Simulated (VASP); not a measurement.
Input of a VASP 6.6.1 run:

INCAR

```
SYSTEM = K3Ge
PREC = Accurate
ENCUT = 450
EDIFF = 1E-7
ISMEAR = 0
SIGMA = 0.1
LREAL = .FALSE.
LASPH = .TRUE.
NELM = 200
ALGO = Normal
ISIF = 2
LWAVE = .FALSE.
LCHARG = .FALSE.
ISPIN = 2
MAGMOM = 0 0 0 0.69
LORBIT = 11
GGA = PE
IBRION = 2
NSW = 25
EDIFFG = -0.08
NELECT = 41.5
GGA_COMPAT = .FALSE.
NELMIN = 4
```

KPOINTS

```
regular mesh
0
G
  1 1 1
  0 0 0
```

POSCAR

```
K3Ge
1.0
    0.0000000000      4.3110110000      4.3110110000
    4.3110110000      0.0000000000      4.3110110000
    4.3110110000      4.3110110000      0.0000000000
K Ge
3 1
Direct
    0.2500000000      0.2500000000      0.2500000000
    0.7500000000      0.7500000000      0.7500000000
    0.5000000000      0.5000000000      0.5000000000
    0.0000000000      0.0000000000      0.0000000000
```

Potentials or basis: VASP PAW PBE potentials, release 64 (K_sv, Ge_d).

The run is started by

```console
$ cat potpaw_PBE.64/K_sv/POTCAR potpaw_PBE.64/Ge_d/POTCAR > POTCAR
$ mpirun -np 1 vasp_gam > vasp.out
```

(1) Predict the site moments.

(2) Predict the net moment.

## Answers

(1) K +0.03, +0.01 (each value once); Ge +0.70 μB.

(2) 2.50 μB per cell.

Caveat: the relaxation stopped at its first step, so nothing moved.

Timing: the PBE relaxation behind this (4 atoms in its input) needed 41 s of wall time on one MPI rank of Intel Xeon (Emerald Rapids). The host was shared with other jobs.
